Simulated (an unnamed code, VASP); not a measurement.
## Two plane-wave programs on TeWSe

```xyz
3
Lattice="3.3033 0.0000 0.0000 -1.6517 2.8607 0.0000 0.0000 0.0000 25.0400" Properties=species:S:1:pos:R:3 pbc="T T T"
Se    0.0000    0.0000   13.9411
W     0.0000    1.9072   15.5844
Te    0.0000    0.0000   17.4831
```

Alike in both runs: task single point; functional PBEsol; k mesh 12 × 12 × 1; occupations gaussian, width 0.04 eV; no spin polarisation.

```csv
,VASP,unnamed code
version,VASP 6.6.1,unnamed code
potentials or method,"VASP PAW PBE potentials, release 64 (Se, W_sv, Te)","scalar-relativistic, plane waves, PAW"
plane-wave cutoff (eV),400,420
valence electrons in the cell,26,46
```

```csv
,VASP,unnamed code,unnamed code less VASP
gap on the k mesh at the Fermi level (eV),1.46,1.45,-0.004
least direct gap on the mesh (eV),1.81,1.82,+0.003
rms of the force components (eV/Å),0.063,0.038,-0.0248
```

VASP's potentials were made for PBE, not for PBEsol. Atom by atom the forces differ by 0.025 eV/Å (rms over components). The functional is the same, so the differences come from potentials, cutoffs and numerics. VASP's potentials hold 26 valence electrons a cell and the unnamed code's 46, so a difference there can come from the potentials and not from the codes.

Spin-orbit coupling is off throughout.

Time and hardware:

- unnamed code: 5.8 s of wall time on 2 threads of an Intel Xeon Platinum 8488C (Sapphire Rapids), started by `dft run input.yaml --threads 2 --pin off --max-ram 5120MiB --backend cpu --events-out ev --progress --plain --runs-dir out`.

Each run was timed once on a host shared with other jobs, which can slow it. A run may also have computed things that aren't shown. The unnamed code was a development build.
